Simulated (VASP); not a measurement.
BN, 2 atoms in the cell. The structure is orthorhombic, space group Fmm2 (No. 42). The conventional cell has a = 2.503 Å, b = 6.991 Å, c = 4.332 Å, α = 90.00°, β = 90.00°, γ = 90.00°. B (site symmetry mm2) has 3 N at 1.44 Å within 1.9 Å. N (site symmetry mm2) has 3 B at 1.44 Å within 1.9 Å. 

- Program: VASP 6.6.1
- Task: relaxation of cell and atoms
- Functional: LDA
- Potentials or basis: VASP PAW LDA potentials, release 64 (B, N)
- Cutoff: 600 eV
- k mesh: 8 × 8 × 8
- Occupations: gaussian, width 0.02 eV
- Spin: no spin polarisation
- Dipole correction: no
- Further INCAR settings: ALGO = Normal; EDIFF = 1e-07; IBRION = 2; EDIFFG = -0.002; NSW = 100; ISIF = 3

Potentials or basis: VASP PAW LDA potentials, release 64 (B, N).

The run is started by

```sh
$ cat potpaw_LDA.64/B/POTCAR potpaw_LDA.64/N/POTCAR > POTCAR
$ mpirun -np 1 vasp_std > vasp.out
```

Hardware: 1 thread of Intel(R) Xeon(R) Platinum 8375C CPU @ 2.90GHz (Ice Lake), on a shared host.

Task: Estimate the wall time of this run.

Result: Wall time 4.8 min on 1 thread of Intel(R) Xeon(R) Platinum 8375C CPU @ 2.90GHz (Ice Lake), on a shared host, peak memory 0.14 GiB. Counts: scf iterations 149, k points 95, ion steps 26.
